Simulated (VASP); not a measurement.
## HfN: relaxation of cell and atoms with PBE

HfN:

```
Hf N
1.0
     0.00000    2.27478    2.27478
     2.27478    0.00000    2.27478
     2.27478    2.27478    0.00000
Hf N
1 1
Direct
  0.00000 0.00000 0.00000
  0.50000 0.50000 0.50000
```

```json
{
 "Program": "VASP 6.6.1",
 "Task": "relaxation of cell and atoms",
 "Functional": "PBE",
 "Potentials or basis": "VASP PAW PBE potentials, release 64 (Hf_pv, N)",
 "Cutoff": "600 eV",
 "k mesh": "16 × 16 × 16",
 "Occupations": "gaussian, width 0.1 eV",
 "Spin": "no spin polarisation",
 "Dipole correction": "no",
 "Further INCAR settings": "ALGO = Normal; EDIFF = 1e-07; IBRION = 2; EDIFFG = -0.002; NSW = 100; ISIF = 3"
}
```

* Relaxed volume: 11.65 Å³/atom
* Relaxed cell: a = 3.206 Å, b = 3.206 Å, c = 3.206 Å, α = 60.00°, β = 60.00°, γ = 60.00°
* Space group after relaxing (to 0.1 Å): Fm-3m (No. 225)
* Energy gained by relaxing: 1.1 meV/atom
* Ionic steps: 3
* Pressure after relaxing: 0.0 GPa
* Band gap on the k mesh: zero (an odd number of electrons rules out a gap without spin polarisation)

The path:
| step | energy change (eV) | largest force (eV/Å) | pressure (GPa) | volume (Å³) |
| --- | --- | --- | --- | --- |
| 1 | 0.0000 | 0.0000 | -2.74 | 23.54 |
| 2 | 0.0050 | 0.0000 | 5.34 | 22.86 |
| 3 | -0.0021 | 0.0000 | -0.01 | 23.30 |

Final structure:
```
Hf N
1.0
     0.00000    2.26693    2.26693
     2.26693    0.00000    2.26693
     2.26693    2.26693    0.00000
Hf N
1 1
Direct
  0.00000 0.00000 0.00000
  0.50000 0.50000 0.50000
```

Levels at points of the mesh, in eV from the Fermi level:
```tsv
k point	band 6	band 7	band 8	band 9	band 10	band 11
(0.00, 0.00, 0.00)	-3.02	-3.02	-0.34	-0.34	-0.34	1.70
(0.50, 0.00, 0.00)	-6.13	-6.13	3.23	3.65	3.65	4.37
(0.50, 0.50, 0.00)	-3.76	-3.69	-3.69	4.04	5.44	5.47
```

It took 100 s on 1 thread of Intel(R) Xeon(R) Processor (Emerald Rapids), on a shared host, peak memory 0.21 GiB.

Caveat: spin-orbit coupling is left out, which moves the levels of the heavy elements; an odd number of electrons without spin polarisation forces a metal; a magnetic or distorted state may lie lower.
